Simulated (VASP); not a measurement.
# Hf3H4 (P-43m) in VASP: single point with PBE

Aim: the single point of Hf3H4 with PBE.

All numbers are computed with VASP 6.6.1; they aren't measurements. Logs are shortened: lines on timing, memory, paths and dates and some standing lists are left out, and cuts for length are marked.

### Step 1. The cell of the first run

It takes space group P-43m (No. 215, cubic). Conventional cell: a = 4.462 Å, b = 4.462 Å, c = 4.462 Å, α = 90.00°, β = 90.00°, γ = 90.00°. Hf (site symmetry -42m) has 4 H at 2.06 Å within 2.7 Å. H (site symmetry 3m) has 3 Hf at 2.06 Å and 3 H at 2.65 Å within 2.7 Å.

The cell was generated, and may not be a known phase.

### Step 2. Single point, PBE

Input file INCAR:

```
SYSTEM = Hf3H4
PREC = Accurate
ENCUT = 500
EDIFF = 1E-6
ISMEAR = 0
SIGMA = 0.2
LREAL = .FALSE.
LASPH = .TRUE.
NELM = 120
ALGO = Normal
ISIF = 2
LWAVE = .FALSE.
LCHARG = .FALSE.
GGA = PE
NBANDS = 26
GGA_COMPAT = .FALSE.
```

Input file KPOINTS:

```
regular mesh
0
G
  4 4 4
  0 0 0
```

Input file POSCAR:

```
Hf3H4
1.0
    4.4623664977      0.0000000000      0.0000000000
    0.0000000000      4.4623664977      0.0000000000
    0.0000000000      0.0000000000      4.4623664977
Hf H
3 4
Direct
    0.0000000000      0.0000000000      0.5000000000
    0.5000000000      0.0000000000      0.0000000000
    0.0000000000      0.5000000000      0.0000000000
    0.2903805564      0.7096194436      0.2903805564
    0.7096194436      0.2903805564      0.2903805564
    0.2903805564      0.2903805564      0.7096194436
    0.7096194436      0.7096194436      0.7096194436
```

Potentials or basis: VASP PAW PBE potentials, release 64 (Hf_pv, H).

Run with:

```bash
$ cat potpaw_PBE.64/Hf_pv/POTCAR potpaw_PBE.64/H/POTCAR > POTCAR
$ mpirun -np 1 vasp_std > vasp.out
```

OUTCAR:

```text
SYSTEM = Hf3H4
   PREC = Accurate
   ENCUT = 500
   EDIFF = 1E-6
   ISMEAR = 0
   LREAL = .FALSE.
   LASPH = .TRUE.
   NELM = 120
   ISIF = 2
   GGA = PE

 ion  position               nearest neighbor table
   1  0.000  0.000  0.500-   4 2.06   5 2.06   6 2.06   7 2.06   2 3.16   3 3.16   2 3.16   3 3.16
                             3 3.16   3 3.16   2 3.16   2 3.16
   2  0.500  0.000  0.000-   4 2.06   5 2.06   6 2.06   7 2.06   1 3.16   3 3.16   1 3.16   3 3.16
                             1 3.16   3 3.16   1 3.16   3 3.16
   3  0.000  0.500  0.000-   4 2.06   5 2.06   6 2.06   7 2.06   1 3.16   2 3.16   1 3.16   1 3.16
                             2 3.16   1 3.16   2 3.16   2 3.16
   4  0.290  0.710  0.290-   1 2.06   2 2.06   3 2.06
   5  0.710  0.290  0.290-   1 2.06   2 2.06   3 2.06
   6  0.290  0.290  0.710-   1 2.06   2 2.06   3 2.06
   7  0.710  0.710  0.710-   1 2.06   2 2.06   3 2.06

  LATTYP: Found a simple cubic cell.
 ALAT       =     4.4623664977

  Lattice vectors:

 A1 = (   4.4623664977,   0.0000000000,   0.0000000000)
 A2 = (   0.0000000000,   4.4623664977,   0.0000000000)
 A3 = (   0.0000000000,   0.0000000000,   4.4623664977)

Analysis of symmetry for initial positions (statically):
=====================================================================
 Subroutine PRICEL returns:
 Original cell was already a primitive cell.

 Routine SETGRP: Setting up the symmetry group for a
 simple cubic supercell.

 Subroutine GETGRP returns: Found 24 space group operations
 (whereof 24 operations were pure point group operations)
 out of a pool of 48 trial point group operations.

The static configuration has the point symmetry T_d .

Analysis of symmetry for dynamics (positions and initial velocities):
=====================================================================
 Subroutine PRICEL returns:
 Original cell was already a primitive cell.

 Routine SETGRP: Setting up the symmetry group for a
 simple cubic supercell.

 Subroutine GETGRP returns: Found 24 space group operations
 (whereof 24 operations were pure point group operations)
 out of a pool of 48 trial point group operations.

The dynamic configuration has the point symmetry T_d .

 Subroutine INISYM returns: Found 24 space group operations
 (whereof 24 operations are pure point group operations),
 and found     1 'primitive' translations

----------------------------------------------------------------------------------------

                                     Primitive cell

  volume of cell :      88.8578

  direct lattice vectors                    reciprocal lattice vectors
     4.462366498  0.000000000  0.000000000     0.224096340  0.000000000  0.000000000
     0.000000000  4.462366498  0.000000000     0.000000000  0.224096340  0.000000000
     0.000000000  0.000000000  4.462366498     0.000000000  0.000000000  0.224096340

  length of vectors
     4.462366498  4.462366498  4.462366498     0.224096340  0.224096340  0.224096340

  position of ions in fractional coordinates (direct lattice)
     0.000000000  0.000000000  0.500000000
     0.500000000  0.000000000  0.000000000
     0.000000000  0.500000000  0.000000000
     0.290380556  0.709619444  0.290380556
     0.709619444  0.290380556  0.290380556
     0.290380556  0.290380556  0.709619444
     0.709619444  0.709619444  0.709619444

  ion indices of the primitive-cell ions
   primitive index   ion index
                 1           1
                 2           2
                 3           3
                 4           4
                 5           5
                 6           6
                 7           7

----------------------------------------------------------------------------------------

 KPOINTS: regular mesh

Automatic generation of k-mesh.
 Grid dimensions read from file:
 generate k-points for:    4    4    4

 Generating k-lattice:

  Cartesian coordinates                     Fractional coordinates (reciprocal lattice)
     0.056024085  0.000000000  0.000000000     0.250000000  0.000000000  0.000000000
     0.000000000  0.056024085  0.000000000     0.000000000  0.250000000  0.000000000
     0.000000000  0.000000000  0.056024085     0.000000000  0.000000000  0.250000000

  Length of vectors
     0.056024085  0.056024085  0.056024085

  Shift w.r.t. Gamma in fractional coordinates (k-lattice)
     0.000000000  0.000000000  0.000000000

 Subroutine IBZKPT returns following result:
 ===========================================

 Found     10 irreducible k-points:

 Following reciprocal coordinates:
            Coordinates               Weight
  0.000000  0.000000  0.000000      1.000000
  0.250000  0.000000  0.000000      6.000000
  0.500000  0.000000  0.000000      3.000000
  0.250000  0.250000  0.000000     12.000000
  0.500000  0.250000  0.000000     12.000000
  0.500000  0.500000  0.000000      3.000000
  0.250000  0.250000  0.250000      8.000000
  0.500000  0.250000  0.250000     12.000000
  0.500000  0.500000  0.250000      6.000000
  0.500000  0.500000  0.500000      1.000000
   k-points           NKPTS =     10   k-points in BZ     NKDIM =     10   number of bands    NBANDS=     26
   number of dos      NEDOS =    301   number of ions     NIONS =      7
   total plane-waves  NPLWV =  46656
   dimension x,y,z NGX =    36 NGY =   36 NGZ =   36
   dimension x,y,z NGXF=    72 NGYF=   72 NGZF=   72
   ions per type =               3   4
   NGX,Y,Z   is equivalent  to a cutoff of  13.41, 13.41, 13.41 a.u.
   NGXF,Y,Z  is equivalent  to a cutoff of  26.82, 26.82, 26.82 a.u.
 SYSTEM =  Hf3H4
   PREC   = accura    normal or accurate (medium, high low for compatibility)
   ISTART =      0    job   : 0-new  1-cont  2-samecut
   ICHARG =      2    charge: 1-file 2-atom 10-const
   ISPIN  =      1    spin polarized calculation?
   LNONCOLLINEAR =      F non collinear calculations
   LSORBIT =      F    spin-orbit coupling
   LASPH  =      T    aspherical Exc in radial PAW
   ENCUT  =  500.0 eV  36.75 Ry    6.06 a.u.   8.14  8.14  8.14*2*pi/ulx,y,z
   NELM   =    120;   NELMIN=  2; NELMDL= -5     # of ELM steps
   EDIFF  = 0.1E-05   stopping-criterion for ELM
   LREAL  =      F    real-space projection
   EDIFFG = 0.1E-04   stopping-criterion for IOM
   NSW    =      0    number of steps for IOM
   IBRION =     -1    ionic relax: 0-MD 1-quasi-New 2-CG
   NFREE  =      0    steps in history (QN), initial steepest desc. (CG)
   ISIF   =      2    stress and relaxation
   ISYM   =      2    0-nonsym 1-usesym 2-fastsym
   POTIM  = 0.5000    time-step for ionic-motion
   TEBEG  =    0.0;   TEEND  =   0.0 temperature during run
   PSTRESS=    0.0 pullay stress
   NELECT =      34.0000    total number of electrons
   NUPDOWN=      -1.0000    fix difference up-down
   EMIN   =  10.00;   EMAX   =-10.00  energy-range for DOS
   EFERMI =   0.00;   METHOD = LEGACY
   ISMEAR =     0;   SIGMA  =   0.20  broadening in eV -4-tet -1-fermi 0-gaus
   EFERMI_NEDOS =   21; number of points for ismear=-14 and -15
   IALGO  =     38    algorithm
   IMIX   =      4    mixing-type and parameters
     AMIX     =   0.40;   BMIX     =  1.00
     AMIX_MAG =   1.60;   BMIX_MAG =  1.00
  volume/ion in A,a.u.               =      12.69        85.66
  Fermi-wavevector in a.u.,A,eV,Ry     =   1.188509  2.245957 19.218967  1.412554
  Thomas-Fermi vector in A             =   2.324637
   LORBIT       =      0    0 simple, 1 ext, 2 COOP (PROOUT), +10 PAW based schemes
   GGA     = PE    functional components
   LHFCALC =     F    Hartree Fock is set to
   AEXX    =    0.0000 exact exchange contribution
   IVDW    =     0    specifies the selected vdW correction
   LEPSILON=     F    determine dielectric tensor
   LRPA    =     F    only Hartree local field effects (RPA)
 non-spin polarized calculation
 Gauss-broadening in eV      SIGMA  =   0.20
  energy-cutoff  :      500.00
  volume of cell :       88.86
 maximum number of plane-waves:      2301
 NGX is ok and might be reduce to    36

 number of electron      33.9999993 magnetization

 Free energy of the ion-electron system (eV)
  ---------------------------------------------------
  ext. energy  EPLUGINS =         0.00000000
  ---------------------------------------------------
  free energy    TOTEN  =       -43.02311079 eV

  energy without entropy =      -42.92763916  energy(sigma->0) =      -42.97537498

 E-fermi :   3.4159     XC(G=0): -10.5042

 val. band max:        3.3813022042   @ k =   0.5000   0.2500   0.0000
 cond. band min:       3.4340775434   @ k =   0.5000   0.2500   0.0000
 fundamental gap:      0.0527753392
 Fermi energy:         3.4158614607

 k-point     1 :       0.0000    0.0000    0.0000
  band No.  band energies     occupation
      1     -27.5615      2.00000
      2     -27.5615      2.00000
      3     -27.5615      2.00000
      4     -27.2373      2.00000
      5     -27.2373      2.00000
      6     -27.2373      2.00000
[... 18 lines left out ...]
     25       9.4455      0.00000
     26       9.4647      0.00000

 k-point     2 :       0.2500    0.0000    0.0000
  band No.  band energies     occupation
      1     -27.5152      2.00000
      2     -27.5152      2.00000
      3     -27.4908      2.00000
      4     -27.2559      2.00000
      5     -27.2559      2.00000
      6     -27.2421      2.00000
[... 18 lines left out ...]
     25       8.4487      0.00000
     26       9.1304      0.00000

 k-point     3 :       0.5000    0.0000    0.0000
  band No.  band energies     occupation
      1     -27.4497      2.00000
      2     -27.4497      2.00000
      3     -27.3635      2.00000
      4     -27.2935      2.00000
      5     -27.2935      2.00000
      6     -27.2469      2.00000
[... 166 lines left out ...]
 k-point     9 :       0.5000    0.5000    0.2500
  band No.  band energies     occupation
      1     -27.5925      2.00000
      2     -27.5476      2.00000
      3     -27.4749      2.00000
      4     -27.4749      2.00000
      5     -27.1231      2.00000
      6     -27.1231      2.00000
[... 18 lines left out ...]
     25       7.0074      0.00000
     26       8.3365      0.00000

 k-point    10 :       0.5000    0.5000    0.5000
  band No.  band energies     occupation
      1     -27.6822      2.00000
      2     -27.5471      2.00000
      3     -27.5471      2.00000
      4     -27.5471      2.00000
      5     -27.0503      2.00000
      6     -27.0503      2.00000
[... 18 lines left out ...]
     25       6.8708      0.00000
     26       9.4432      0.00000

------------------------ aborting loop because EDIFF is reached ----------------------------------------

  FORCE on cell =-STRESS in cart. coord.  units (eV):
  Direction    XX          YY          ZZ          XY          YZ          ZX
  --------------------------------------------------------------------------------------
  -------------------------------------------------------------------------------------
  Total       -0.6497879     -0.6497879     -0.6497879     -0.0000000     -0.0000000     -0.0000000
  in kB      -11.7161929    -11.7161929    -11.7161929     -0.0000000     -0.0000000     -0.0000000
  external PRESSURE =     -11.7161929 kB  Pullay stress =       0.0000000 kB

 VOLUME and BASIS-vectors are now :
 -----------------------------------------------------------------------------
  energy-cutoff  :      500.00
  volume of cell :       88.86
      direct lattice vectors                 reciprocal lattice vectors
     4.462366498  0.000000000  0.000000000     0.224096340  0.000000000  0.000000000
     0.000000000  4.462366498  0.000000000     0.000000000  0.224096340  0.000000000
     0.000000000  0.000000000  4.462366498     0.000000000  0.000000000  0.224096340

 POSITION                                       TOTAL-FORCE (eV/Angst)
 -----------------------------------------------------------------------------------
      0.00000      0.00000      2.23118         0.000000     -0.000000     -0.000000
      2.23118      0.00000      0.00000         0.000000     -0.000000     -0.000000
      0.00000      2.23118      0.00000         0.000000     -0.000000     -0.000000
      1.29578      3.16658      1.29578        -0.034115      0.034115     -0.034115
      3.16658      1.29578      1.29578         0.034115     -0.034115     -0.034115
      1.29578      1.29578      3.16658        -0.034115     -0.034115      0.034115
      3.16658      3.16658      3.16658         0.034115      0.034115      0.034115
 -----------------------------------------------------------------------------------
    total drift:                               -0.000000     -0.000000     -0.000000

  FREE ENERGIE OF THE ION-ELECTRON SYSTEM (eV)
  ---------------------------------------------------
  free  energy   TOTEN  =       -43.0231107921 eV

  energy  without entropy=      -42.9276391642  energy(sigma->0) =      -42.97537498
```

It took 40 s on 1 thread of Intel Xeon 8481C, shared host; peak memory 0.21 GiB.

Results:

```
Free energy            : -43.0231 eV
Pressure               : -1.2 GPa
Largest force          : 0.059 eV/Å
Band gap on the k mesh : zero (bands 17 and 18 overlap by 0.48 eV)
```

Forces on the atoms (eV/Å):
```
Hf   0.000  0.000  0.000
Hf   0.000  0.000  0.000
Hf   0.000  0.000  0.000
H   -0.034  0.034 -0.034
H    0.034 -0.034 -0.034
H   -0.034 -0.034  0.034
H    0.034  0.034  0.034
```

Caveat: spin-orbit coupling is left out, which moves the levels of the heavy elements.

The gap in the log of VASP goes by the Fermi energy; the results here count the filled bands.